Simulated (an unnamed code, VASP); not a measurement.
## Au in VASP and in the unnamed code

File INCAR:

```
  PREC = Accurate
  ENCUT = 600
  EDIFF = 1E-6
  ISMEAR = -1
  SIGMA = 0.1
  LREAL = False
  LASPH = True
  NELM = 60
  ALGO = Normal
  ISIF = 3
  LWAVE = False
  LCHARG = False
  IBRION = 2
  NSW = 80
  EDIFFG = -0.01
```

KPOINTS

```
regular mesh
0
Gamma
  12 12 12
```

File POSCAR:

```
Au
1.0
    2.6358905191      0.0000000000      0.0000000000
    0.0000000000      2.6358905191      0.0000000000
    0.0000000000      0.0000000000      2.6358905191
Au
1
Direct
    0.0000000000      0.0000000000      0.0000000000
```

Input for the unnamed code:

```yaml
crystal:
  lattice:
    - [2.6358905191, 0.0, 0.0]
    - [0.0, 2.6358905191, 0.0]
    - [0.0, 0.0, 2.6358905191]
  atoms:
    - { symbol: Au, position: [0.0, 0.0, 0.0] }
hamiltonian:
  xc: lda
  pseudopotentials:
    kind: paw
    paw:
      Au: "pseudopotentials/Au.paw"
basis:
  ecutwfc: 420
  fft_grid_basis: typed
kpoints:
  mp_grid: { grid: [12, 12, 12], shift: [0, 0, 0] }
magnetization:
  spin_polarized: false
scf:
  occupations: { method: fermi_dirac, width: 0.1 }
relax:
  max_steps: 60
  f_tol: 0.01
  cell: {}
```

Alike in both runs: task relaxation of cell and atoms; functional LDA; k mesh 12 × 12 × 12; occupations fermi-dirac, width 0.1 eV; no spin polarisation.

|  | VASP | unnamed code |
| --- | --- | --- |
| version | VASP 6.6.1 | unnamed code |
| potentials or method | VASP PAW LDA potentials, release 64 (Au), cutoff 600 eV | plane waves (420 eV) with PAW, scalar-relativistic |
| valence electrons in the cell | 11 | 19 |

|  | VASP | unnamed code | unnamed code less VASP |
| --- | --- | --- | --- |
| relaxed volume (Å³/atom) | 19.05 | 18.98 | -0.072 |
| relaxed cell length with the largest relative difference (Å) | 2.671 | 2.667 | -0.0034 |

LDA's correlation is that of Perdew and Zunger in VASP and of Perdew and Wang (1992) in the unnamed code. VASP's potentials hold 11 valence electrons a cell and the unnamed code's 19, so a difference there can come from the potentials and not from the codes.

Neither program's run includes spin-orbit coupling.

Run times:

|  | VASP | unnamed code |
| --- | --- | --- |
| wall time | not given | 3.3 s |
| run on | 1 core | 2 threads |
| processor | AMD EPYC 7R13 (Zen 3) | Arm Neoverse V1 |
| launch command | `mpirun -np 1 vasp_std > vasp.out` | `dft run input.yaml --threads 2 --pin off --max-ram 5120MiB --backend cpu --events-out ev --progress --plain --runs-dir out` |

Each run was timed once on a shared host, so it is rough. The unnamed code's time covers its whole relaxation, of 5 steps. The unnamed code was a development build. These times show the scale of the cost.
